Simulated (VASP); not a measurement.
# AcTe (Pm-3m) in VASP: single point with PBE

Aim: the single point of AcTe with PBE.

All numbers are computed with VASP 6.6.1; they aren't measurements. Logs are shortened: lines on timing, memory, paths and dates and some standing lists are left out, and cuts for length are marked.

## (1) The cell of the first run

The structure is cubic, space group Pm-3m (No. 221). The conventional cell has a = 4.068 Å, b = 4.068 Å, c = 4.068 Å, α = 90.00°, β = 90.00°, γ = 90.00°. Ac (site symmetry m-3m) has 8 Te at 3.52 Å and 6 Ac at 4.07 Å within 4.6 Å. Te (site symmetry m-3m) has 8 Ac at 3.52 Å and 6 Te at 4.07 Å within 4.6 Å.

## (2) Single point, PBE

The input, POSCAR:

```
AcTe
1.0
    4.0676759893      0.0000000000      0.0000000000
    0.0000000000      4.0676759893      0.0000000000
    0.0000000000      0.0000000000      4.0676759893
Ac Te
1 1
Direct
    0.0000000000      0.0000000000      0.0000000000
    0.5000000000      0.5000000000      0.5000000000
```

The input, INCAR.step1:

```
SYSTEM = AcTe
ALGO     = Normal         ! electronic algorithm
EDIFF    = 1E-7           ! SCF threshold, eV
ENCUT    = 520            ! plane-wave cutoff, eV
GGA      = PE             ! functional
ISIF     = 2              ! what is computed and relaxed
ISMEAR   = 0              ! smearing method
LASPH    = .True.         ! aspherical terms in the spheres
LCHARG   = .True.         ! write CHGCAR
LMAXMIX  = 6              ! l up to which the mixer works
LREAL    = .False.        ! projectors in reciprocal space
LWAVE    = .False.        ! write WAVECAR
NBANDS   = 16             ! bands
NELM     = 100            ! most SCF steps
PREC     = Accurate       ! precision mode
SIGMA    = 0.05           ! smearing width, eV
```

The input, KPOINTS.step1:

```
k-points
0
Gamma
  10 10 10
  0 0 0
```

The input, INCAR.step2:

```
SYSTEM = AcTe
ALGO     = Normal         ! electronic algorithm
EDIFF    = 1E-7           ! SCF threshold, eV
ENCUT    = 520            ! plane-wave cutoff, eV
GGA      = PE             ! functional
ICHARG   = 11             ! starting density
ISIF     = 2              ! what is computed and relaxed
ISMEAR   = -5             ! smearing method
LASPH    = .True.         ! aspherical terms in the spheres
LCHARG   = .False.        ! write CHGCAR
LMAXMIX  = 6              ! l up to which the mixer works
LORBIT   = 10             ! projections on sites
LREAL    = .False.        ! projectors in reciprocal space
LWAVE    = .False.        ! write WAVECAR
NEDOS    = 2001           ! points of the DOS
NELM     = 100            ! most SCF steps
PREC     = Accurate       ! precision mode
SIGMA    = 0.05           ! smearing width, eV
```

The input, KPOINTS.step2:

```
k-points
0
Gamma
  15 15 15
  0 0 0
```

Potentials or basis: VASP PAW PBE potentials, release 64 (Ac, Te).

Run with:

```console
cat potpaw_PBE.64/Ac/POTCAR potpaw_PBE.64/Te/POTCAR > POTCAR
cp INCAR.step1 INCAR
cp KPOINTS.step1 KPOINTS
mpirun -np 1 vasp_std > vasp.out
cp INCAR.step2 INCAR
cp KPOINTS.step2 KPOINTS
mpirun -np 1 vasp_std > vasp.out
```

OUTCAR:

```text
SYSTEM = AcTe
   EDIFF = 1E-7
   ENCUT = 520
   GGA = PE
   ICHARG = 11
   ISIF = 2
   ISMEAR = -5
   LASPH = .True.
   LORBIT = 10
   LREAL = .False.
   NELM = 100
   PREC = Accurate

 ion  position               nearest neighbor table
   1  0.000  0.000  0.000-   2 3.52   2 3.52   2 3.52   2 3.52   2 3.52   2 3.52   2 3.52   2 3.52

   2  0.500  0.500  0.500-   1 3.52   1 3.52   1 3.52   1 3.52   1 3.52   1 3.52   1 3.52   1 3.52

  LATTYP: Found a simple cubic cell.
 ALAT       =     4.0676759893

  Lattice vectors:

 A1 = (   4.0676759893,   0.0000000000,   0.0000000000)
 A2 = (   0.0000000000,   4.0676759893,   0.0000000000)
 A3 = (   0.0000000000,   0.0000000000,   4.0676759893)

Analysis of symmetry for initial positions (statically):
=====================================================================
 Subroutine PRICEL returns:
 Original cell was already a primitive cell.

 Routine SETGRP: Setting up the symmetry group for a
 simple cubic supercell.

 Subroutine GETGRP returns: Found 48 space group operations
 (whereof 48 operations were pure point group operations)
 out of a pool of 48 trial point group operations.

The static configuration has the point symmetry O_h .

Analysis of symmetry for dynamics (positions and initial velocities):
=====================================================================
 Subroutine PRICEL returns:
 Original cell was already a primitive cell.

 Routine SETGRP: Setting up the symmetry group for a
 simple cubic supercell.

 Subroutine GETGRP returns: Found 48 space group operations
 (whereof 48 operations were pure point group operations)
 out of a pool of 48 trial point group operations.

The dynamic configuration has the point symmetry O_h .

 Subroutine INISYM returns: Found 48 space group operations
 (whereof 48 operations are pure point group operations),
 and found     1 'primitive' translations

----------------------------------------------------------------------------------------

                                     Primitive cell

  volume of cell :      67.3037

  direct lattice vectors                    reciprocal lattice vectors
     4.067675989  0.000000000  0.000000000     0.245840623  0.000000000  0.000000000
     0.000000000  4.067675989  0.000000000     0.000000000  0.245840623  0.000000000
     0.000000000  0.000000000  4.067675989     0.000000000  0.000000000  0.245840623

  length of vectors
     4.067675989  4.067675989  4.067675989     0.245840623  0.245840623  0.245840623

  position of ions in fractional coordinates (direct lattice)
     0.000000000  0.000000000  0.000000000
     0.500000000  0.500000000  0.500000000

  ion indices of the primitive-cell ions
   primitive index   ion index
                 1           1
                 2           2

----------------------------------------------------------------------------------------

 KPOINTS: k-points

Automatic generation of k-mesh.
 Grid dimensions read from file:
 generate k-points for:   15   15   15

 Generating k-lattice:

  Cartesian coordinates                     Fractional coordinates (reciprocal lattice)
     0.016389375  0.000000000  0.000000000     0.066666667  0.000000000  0.000000000
     0.000000000  0.016389375  0.000000000     0.000000000  0.066666667  0.000000000
     0.000000000  0.000000000  0.016389375     0.000000000  0.000000000  0.066666667

  Length of vectors
     0.016389375  0.016389375  0.016389375

  Shift w.r.t. Gamma in fractional coordinates (k-lattice)
     0.000000000  0.000000000  0.000000000

 TETIRR: Found   1667 inequivalent tetrahedra from    20250

 Subroutine IBZKPT returns following result:
 ===========================================

 Found    120 irreducible k-points:

 Following reciprocal coordinates:
            Coordinates               Weight
  0.000000  0.000000  0.000000      1.000000
  0.066667  0.000000  0.000000      6.000000
  0.133333  0.000000  0.000000      6.000000
  0.200000  0.000000  0.000000      6.000000
  0.266667  0.000000  0.000000      6.000000
  0.333333  0.000000  0.000000      6.000000
[... 16 lines left out ...]
  0.266667  0.200000  0.000000     24.000000
  0.333333  0.200000  0.000000     24.000000
 [... further k-points ...]
   k-points           NKPTS =    120   k-points in BZ     NKDIM =    120   number of bands    NBANDS=     12
   number of dos      NEDOS =   2001   number of ions     NIONS =      2
   total plane-waves  NPLWV =  27000
   dimension x,y,z NGX =    30 NGY =   30 NGZ =   30
   dimension x,y,z NGXF=    60 NGYF=   60 NGZF=   60
   ions per type =               1   1
   NGX,Y,Z   is equivalent  to a cutoff of  12.26, 12.26, 12.26 a.u.
   NGXF,Y,Z  is equivalent  to a cutoff of  24.52, 24.52, 24.52 a.u.
 SYSTEM =  AcTe
   PREC   = accura    normal or accurate (medium, high low for compatibility)
   ISTART =      0    job   : 0-new  1-cont  2-samecut
   ICHARG =     11    charge: 1-file 2-atom 10-const
   ISPIN  =      1    spin polarized calculation?
   LNONCOLLINEAR =      F non collinear calculations
   LSORBIT =      F    spin-orbit coupling
   LASPH  =      T    aspherical Exc in radial PAW
   ENCUT  =  520.0 eV  38.22 Ry    6.18 a.u.   7.56  7.56  7.56*2*pi/ulx,y,z
   NELM   =    100;   NELMIN=  2; NELMDL=  0     # of ELM steps
   EDIFF  = 0.1E-06   stopping-criterion for ELM
   LREAL  =      F    real-space projection
   EDIFFG = 0.1E-05   stopping-criterion for IOM
   NSW    =      0    number of steps for IOM
   IBRION =     -1    ionic relax: 0-MD 1-quasi-New 2-CG
   NFREE  =      0    steps in history (QN), initial steepest desc. (CG)
   ISIF   =      2    stress and relaxation
   ISYM   =      2    0-nonsym 1-usesym 2-fastsym
   POTIM  = 0.5000    time-step for ionic-motion
   TEBEG  =    0.0;   TEEND  =   0.0 temperature during run
   PSTRESS=    0.0 pullay stress
   NELECT =      17.0000    total number of electrons
   NUPDOWN=      -1.0000    fix difference up-down
   EMIN   =  10.00;   EMAX   =-10.00  energy-range for DOS
   EFERMI =   0.00;   METHOD = LEGACY
   ISMEAR =    -5;   SIGMA  =   0.05  broadening in eV -4-tet -1-fermi 0-gaus
   EFERMI_NEDOS =   21; number of points for ismear=-14 and -15
   IALGO  =     38    algorithm
   IMIX   =      4    mixing-type and parameters
     AMIX     =   0.40;   BMIX     =  1.00
     AMIX_MAG =   1.60;   BMIX_MAG =  1.00
  volume/ion in A,a.u.               =      33.65       227.09
  Fermi-wavevector in a.u.,A,eV,Ry     =   1.034852  1.955586 14.570725  1.070918
  Thomas-Fermi vector in A             =   2.169167
   LORBIT       =     10    0 simple, 1 ext, 2 COOP (PROOUT), +10 PAW based schemes
   GGA     = PE    functional components
   LHFCALC =     F    Hartree Fock is set to
   AEXX    =    0.0000 exact exchange contribution
   IVDW    =     0    specifies the selected vdW correction
   LEPSILON=     F    determine dielectric tensor
   LRPA    =     F    only Hartree local field effects (RPA)
 non-spin polarized calculation
 Fermi weights with tetrahedron method with Bloechl corrections
  energy-cutoff  :      520.00
  volume of cell :       67.30
 maximum number of plane-waves:      1839

 number of electron      17.0000002 magnetization

 Free energy of the ion-electron system (eV)
  ---------------------------------------------------
  ext. energy  EPLUGINS =         0.00000000
  ---------------------------------------------------
  free energy    TOTEN  =        -9.97730647 eV

  energy without entropy =       -9.97730647  energy(sigma->0) =       -9.97730647

 E-fermi :   8.0980     XC(G=0):  -9.9674

 val. band max:        8.0813898412   @ k =   0.2667   0.2000   0.0667
 cond. band min:       8.0415611149   @ k =   0.1333   0.1333   0.1333
 fundamental gap:     -0.0398287262
 Fermi energy:         8.0979864221

 k-point     1 :       0.0000    0.0000    0.0000
  band No.  band energies     occupation
      1     -27.8037      2.00000
      2      -7.3447      2.00000
      3      -7.3447      2.00000
      4      -7.3447      2.00000
      5      -4.1603      2.00000
      6       6.3392      2.00000
      7       6.3392      2.00000
      8       6.3392      2.00000
      9       6.8771      2.00000
     10       6.8771      2.00000
     11       8.9231      0.00000
     12      11.7590      0.00000

 k-point     2 :       0.0667    0.0000    0.0000
  band No.  band energies     occupation
      1     -27.8026      2.00000
      2      -7.3914      2.00000
      3      -7.3410      2.00000
      4      -7.3410      2.00000
      5      -4.1055      2.00000
      6       5.9044      2.00000
      7       6.3084      2.00000
      8       6.3084      2.00000
      9       6.9039      2.00000
     10       7.1542      2.00000
     11       9.2088      0.00000
     12      11.6320      0.00000

 k-point     3 :       0.1333    0.0000    0.0000
  band No.  band energies     occupation
      1     -27.7994      2.00000
      2      -7.5169      2.00000
      3      -7.3307      2.00000
      4      -7.3307      2.00000
      5      -3.9547      2.00000
      6       5.1840      2.00000
      7       6.2217      2.00000
      8       6.2217      2.00000
      9       6.9829      2.00000
     10       7.5943      2.13729
     11       9.8603      0.00000
     12      11.4835      0.00000
[... 286 lines left out ...]
 k-point    23 :       0.2667    0.2000    0.0000
  band No.  band energies     occupation
      1     -27.7808      2.00000
      2      -7.8099      2.00000
      3      -7.5624      2.00000
      4      -7.2731      2.00000
      5      -3.3562      2.00000
      6       3.8519      2.00000
      7       5.1654      2.00000
      8       6.0114      2.00000
      9       7.9858      2.05470
     10       9.4271      0.00000
     11       9.6706      0.00000
     12      10.4214      0.00000

 k-point    24 :       0.3333    0.2000    0.0000
  band No.  band energies     occupation
      1     -27.7758      2.00000
      2      -7.9449      2.00000
      3      -7.5392      2.00000
      4      -7.2577      2.00000
      5      -3.2310      2.00000
      6       3.5090      2.00000
      7       5.1455      2.00000
      8       5.9667      2.00000
      9       8.0571      1.65787
     10       9.7682      0.00000
     11      10.0829      0.00000
     12      10.4018      0.00000

 [... further k-points ...]

------------------------ aborting loop because EDIFF is reached ----------------------------------------

  FORCE on cell =-STRESS in cart. coord.  units (eV):
  Direction    XX          YY          ZZ          XY          YZ          ZX
  --------------------------------------------------------------------------------------
  -------------------------------------------------------------------------------------
  Total       -0.0122369     -0.0122369     -0.0122369      0.0000000      0.0000000      0.0000000
  in kB       -0.2913017     -0.2913017     -0.2913017      0.0000000      0.0000000      0.0000000
  external PRESSURE =      -0.2913017 kB  Pullay stress =       0.0000000 kB

 VOLUME and BASIS-vectors are now :
 -----------------------------------------------------------------------------
  energy-cutoff  :      520.00
  volume of cell :       67.30
      direct lattice vectors                 reciprocal lattice vectors
     4.067675989  0.000000000  0.000000000     0.245840623  0.000000000  0.000000000
     0.000000000  4.067675989  0.000000000     0.000000000  0.245840623  0.000000000
     0.000000000  0.000000000  4.067675989     0.000000000  0.000000000  0.245840623

 POSITION                                       TOTAL-FORCE (eV/Angst)
 -----------------------------------------------------------------------------------
      0.00000      0.00000      0.00000         0.000000      0.000000      0.000000
      2.03384      2.03384      2.03384         0.000000      0.000000      0.000000
 -----------------------------------------------------------------------------------
    total drift:                                0.000000     -0.000000     -0.000000

  FREE ENERGIE OF THE ION-ELECTRON SYSTEM (eV)
  ---------------------------------------------------
  free  energy   TOTEN  =        -9.9773064657 eV

  energy  without entropy=       -9.9773064657  energy(sigma->0) =       -9.97730647

 total charge

# of ion       s       p       d       f       tot
--------------------------------------------------
    1        2.059   5.526   0.621   0.072   8.278
    2        1.342   2.076   0.026   0.000   3.445
--------------------------------------------------
tot          3.401   7.603   0.647   0.072  11.723
```

Wall time 56 s (1 thread of Intel Xeon 6975P-C (Granite Rapids), shared host); peak memory 0.27 GiB.

Results:

```
Valence electrons inside the program's atomic spheres : Ac 8.28; Te 3.44
```

Caveat: spin-orbit coupling is left out, which moves the levels of the heavy elements; an odd number of electrons without spin polarisation forces a metal; a magnetic or distorted state may lie lower.
